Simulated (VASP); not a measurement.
# Ni (Im-3m) in VASP: further runs, part 2 of 2

VASP 6.6.1.

## (4) Single point, PBE, collinear spin, ferromagnetic start

Input file INCAR:

```
SYSTEM = Ni
PREC     = Accurate       ! precision mode
ENCUT    = 520            ! plane-wave cutoff, eV
EDIFF    = 1E-7           ! SCF threshold, eV
ISMEAR   = -1             ! smearing method
SIGMA    = 0.15           ! smearing width, eV
LREAL    = .False.        ! projectors in reciprocal space
LASPH    = .True.         ! aspherical terms in the spheres
NELM     = 150            ! most SCF steps
ALGO     = Normal         ! electronic algorithm
ISIF     = 2              ! what is computed and relaxed
LWAVE    = .False.        ! write WAVECAR
LCHARG   = .True.         ! write CHGCAR
ISPIN    = 2              ! spin polarisation
MAGMOM   = 1.5            ! initial moments
LORBIT   = 11             ! projections on sites
LMAXMIX  = 4              ! l up to which the mixer works
GGA      = PE             ! functional
LELF     = .True.         ! ELF
LVHAR    = .True.       
NBANDS   = 15             ! bands
```

Input file KPOINTS:

```
Automatic mesh
0
Gamma
  18 18 18
  0 0 0
```

Input file POSCAR:

```
Ni
1.0
   -1.4009198426      1.4009198426      1.4009198426
    1.4009198426     -1.4009198426      1.4009198426
    1.4009198426      1.4009198426     -1.4009198426
Ni
1
Direct
    0.0000000000      0.0000000000      0.0000000000
```

Potentials or basis: VASP PAW PBE potentials, release 64 (Ni).

Launch:

```console
cat potpaw_PBE.64/Ni/POTCAR > POTCAR
mpirun -np 1 vasp_std > vasp.out
```

OUTCAR:

```text
SYSTEM = Ni
   PREC = Accurate
   ENCUT = 520
   EDIFF = 1E-7
   ISMEAR = -1
   LREAL = .False.
   LASPH = .True.
   NELM = 150
   ISIF = 2
   ISPIN = 2
   LORBIT = 11
   GGA = PE

 ion  position               nearest neighbor table
   1  0.000  0.000  0.000-

  LATTYP: Found a body centered cubic cell.
 ALAT       =     2.8018396852

  Lattice vectors:

 A1 = (  -1.4009198426,   1.4009198426,   1.4009198426)
 A2 = (   1.4009198426,  -1.4009198426,   1.4009198426)
 A3 = (   1.4009198426,   1.4009198426,  -1.4009198426)

Analysis of symmetry for initial positions (statically):
=====================================================================
 Subroutine PRICEL returns:
 Original cell was already a primitive cell.

 Routine SETGRP: Setting up the symmetry group for a
 body centered cubic supercell.

 Subroutine GETGRP returns: Found 48 space group operations
 (whereof 48 operations were pure point group operations)
 out of a pool of 48 trial point group operations.

The static configuration has the point symmetry O_h .

Analysis of symmetry for dynamics (positions and initial velocities):
=====================================================================
[... 624 lines left out ...]
      7      35.3500      0.00000
      8      35.3500      0.00000
      9      35.3500      0.00000
     10      40.2047      0.00000
     11      40.2047      0.00000
     12      41.3226      0.00000
     13      41.3226      0.00000
     14      41.3226      0.00000
[... 403 lines left out ...]
      4       8.6384      0.96519
      5       9.0660      0.61573
      6      10.7275      0.00002
      7      16.7131      0.00000
      8      25.3357      0.00000
      9      28.6649      0.00000
     10      34.5128      0.00000
     11      39.1788      0.00000
     12      42.7431      0.00000
     13      48.2888      0.00000
     14      51.8763      0.00000
     15      56.0433      0.00000

 [... further k-points ...]
[... 5 lines left out ...]
  --------------------------------------------------------------------------------------
  -------------------------------------------------------------------------------------
  Total        0.0280377      0.0280377      0.0280377      0.0000000      0.0000000      0.0000000
  in kB        4.0846339      4.0846339      4.0846339      0.0000000      0.0000000      0.0000000
  external PRESSURE =       4.0846339 kB  Pullay stress =       0.0000000 kB

 VOLUME and BASIS-vectors are now :
 -----------------------------------------------------------------------------
  energy-cutoff  :      520.00
  volume of cell :       11.00
      direct lattice vectors                 reciprocal lattice vectors
    -1.400919843  1.400919843  1.400919843     0.000000000  0.356908357  0.356908357
     1.400919843 -1.400919843  1.400919843     0.356908357  0.000000000  0.356908357
     1.400919843  1.400919843 -1.400919843     0.356908357  0.356908357  0.000000000

 POSITION                                       TOTAL-FORCE (eV/Angst)
 -----------------------------------------------------------------------------------
      0.00000      0.00000      0.00000        -0.000000     -0.000000     -0.000000
 -----------------------------------------------------------------------------------
    total drift:                                0.000000     -0.000000      0.000000

  FREE ENERGIE OF THE ION-ELECTRON SYSTEM (eV)
  ---------------------------------------------------
  free  energy   TOTEN  =        -5.4418990012 eV

  energy  without entropy=       -5.3044020769  energy(sigma->0) =       -5.37315054

 total charge

# of ion       s       p       d       tot
------------------------------------------
    1        0.488   0.482   8.325   9.295

 magnetization (x)

# of ion       s       p       d       tot
------------------------------------------
    1       -0.003  -0.014   0.496   0.478
```

stdout:

```text
POSCAR found type information on POSCAR Ni
 POSCAR found :  1 types and       1 ions
 scaLAPACK will be used
 LDA part: xc-table for (Slater+PW92), standard interpolation
 POSCAR, INCAR and KPOINTS ok, starting setup
 FFT: planning ... GRIDC
 FFT: planning ... GRID_SOFT
 FFT: planning ... GRID
 WAVECAR not read
 entering main loop
```

It took 56 s on 1 thread of AMD EPYC 7R13 (Zen 3), shared host; peak memory 0.13 GiB.

Results:

| Property | Result |
| --- | --- |
| Free energy | -5.4419 eV |
| Pressure | 0.4 GPa |
| Net moment | 0.47 μB per cell |
| Site moments | Ni +0.48 μB |
| Valence electrons inside the program's atomic spheres | Ni 9.29 |

Levels at points of the mesh, in eV from the Fermi level:
Spin up:
| k point | band 2 | band 3 | band 4 | band 5 | band 6 | band 7 | band 8 | band 9 |
| --- | --- | --- | --- | --- | --- | --- | --- | --- |
| (0.00, 0.00, 0.00) | -2.24 | -2.24 | -2.24 | -0.91 | -0.91 | 26.30 | 26.30 | 26.30 |
| (0.50, 0.00, 0.00) | -3.14 | -0.97 | -0.76 | -0.03 | 0.25 | 6.39 | 18.97 | 19.85 |
| (0.50, 0.50, 0.50) | -4.15 | -0.25 | -0.25 | -0.25 | 9.68 | 9.68 | 9.68 | 15.52 |
Spin down:
| k point | band 2 | band 3 | band 4 | band 5 | band 6 | band 7 | band 8 | band 9 |
| --- | --- | --- | --- | --- | --- | --- | --- | --- |
| (0.00, 0.00, 0.00) | -1.71 | -1.71 | -1.71 | -0.44 | -0.44 | 26.21 | 26.21 | 26.21 |
| (0.50, 0.00, 0.00) | -2.66 | -0.47 | -0.28 | 0.23 | 0.58 | 6.67 | 18.92 | 19.94 |
| (0.50, 0.50, 0.50) | -3.83 | 0.35 | 0.35 | 0.35 | 9.71 | 9.71 | 9.71 | 15.63 |

## (5) Single point, PBE, collinear spin, ferromagnetic start

Input file INCAR:

```
ALGO = Normal
EDIFF = 1E-7
ENCUT = 520
GGA = PE
ISIF = 2
ISMEAR = -5
ISPIN = 2
LASPH = True
LCHARG = False
LMAXMIX = 4
LORBIT = 11
LREAL = False
LWAVE = False
MAGMOM = 1.5
NBANDS = 15
NELM = 150
PREC = Accurate
SIGMA = 0.1
```

Input file KPOINTS:

```
k-points
0
Gamma
  18 18 18
```

POSCAR is that of step 4.

Launch:

```console
cat potpaw_PBE.64/Ni/POTCAR > POTCAR
mpirun -np 1 vasp_std > vasp.out
```

Wall time 71 s (1 thread of AMD EPYC 7R13 (Zen 3), shared host); peak memory 0.17 GiB.

The run converged. Its results:

* Free energy: -5.3767 eV
* Pressure: -0.5 GPa
* Net moment: 0.53 μB per cell
* Site moments: Ni +0.54 μB
* Valence electrons inside the program's atomic spheres: Ni 9.30

Levels at points of the mesh, in eV from the Fermi level:
Spin up:
```csv
k point,band 3,band 4,band 5,band 6,band 7,band 8
"(0.00, 0.00, 0.00)",-2.25,-2.25,-0.84,-0.84,26.35,26.35
"(0.50, 0.00, 0.00)",-0.92,-0.69,-0.05,0.30,6.42,19.02
"(0.50, 0.50, 0.50)",-0.26,-0.26,-0.26,9.73,9.73,9.73
```
Spin down:
| k point | band 1 | band 2 | band 3 | band 4 | band 5 | band 6 | band 7 | band 8 | band 9 | band 10 |
| --- | --- | --- | --- | --- | --- | --- | --- | --- | --- | --- |
| (0.00, 0.00, 0.00) | -8.82 | -1.58 | -1.58 | -1.58 | -0.39 | -0.39 | 26.25 | 26.25 | 26.25 | 31.10 |
| (0.50, 0.00, 0.00) | -4.18 | -2.54 | -0.40 | -0.23 | 0.26 | 0.71 | 6.75 | 18.95 | 19.99 | 23.77 |
| (0.50, 0.50, 0.50) | -3.79 | -3.79 | 0.48 | 0.48 | 0.48 | 9.75 | 9.75 | 9.75 | 15.66 | 15.66 |

Caveat: tetrahedron occupations give inexact forces and stress in metals.

## (6) Summary

```csv
smearing,gap on the mesh (eV),pressure (GPa),moment (μB)
fermi-dirac 0.01 eV,none,-0.2,0.57
gaussian 0.2 eV,none,0.1,0.56
fermi-dirac 0.15 eV,none,0.4,0.47
tetrahedron,none,-0.5,0.53
```

Alike in all rows: task single point; level PBE; potentials or basis VASP PAW PBE potentials, release 64 (Ni); spin collinear, ferromagnetic start; cell as given; k mesh 18 × 18 × 18; cutoff (eV) 520.

Caveats: tetrahedron occupations give inexact forces and stress in metals (at least some runs).

Absolute energies hang on the potentials; compare differences alone.
